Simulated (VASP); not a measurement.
Wanted: the native input for a VASP 6.6.1 run.

```
Task                   : single point
Functional             : LDA
Potentials or basis    : VASP PAW LDA potentials, release 64 (Re)
Cutoff                 : 600 eV
k mesh                 : 18 × 18 × 10
Occupations            : gaussian, width 0.1 eV
Spin                   : no spin polarisation
Dipole correction      : no
Further INCAR settings : ALGO = Normal; EDIFF = 1e-06; NBANDS = 14
```

The structure of Re lies in POSCAR:

```
Re
1.0
    2.7375495891      0.0000000000      0.0000000000
   -1.3687747946      2.3707874883      0.0000000000
    0.0000000000      0.0000000000      4.4168137182
Re
2
Direct
    0.3333333333      0.6666666667      0.2500000000
    0.6666666667      0.3333333333      0.7500000000
```

The input as run:

INCAR

```
SYSTEM = Re
PREC = Accurate
ENCUT = 600
EDIFF = 1E-6
ISMEAR = 0
SIGMA = 0.1
LREAL = .False.
LASPH = .True.
NELM = 120
ALGO = Normal
ISIF = 2
LWAVE = .False.
LCHARG = .False.
NBANDS = 14
GGA_COMPAT = .False.
```

KPOINTS

```
regular mesh
0
Gamma
  18 18 10
  0 0 0
```

Potentials or basis: VASP PAW LDA potentials, release 64 (Re).

Launch:

```console
$ cat potpaw_LDA.64/Re/POTCAR > POTCAR
$ mpirun -np 1 vasp_std > vasp.out
```

It gave:

- Pressure: 1.6 GPa
- Band gap on the k mesh: zero (bands 7 and 8 overlap by 3.46 eV)

Caveat: spin-orbit coupling is left out, which moves the levels of the heavy elements.

It took 79 s on 1 thread of Intel(R) Xeon(R) Processor (Emerald Rapids) (shared host), peak memory 0.22 GiB.
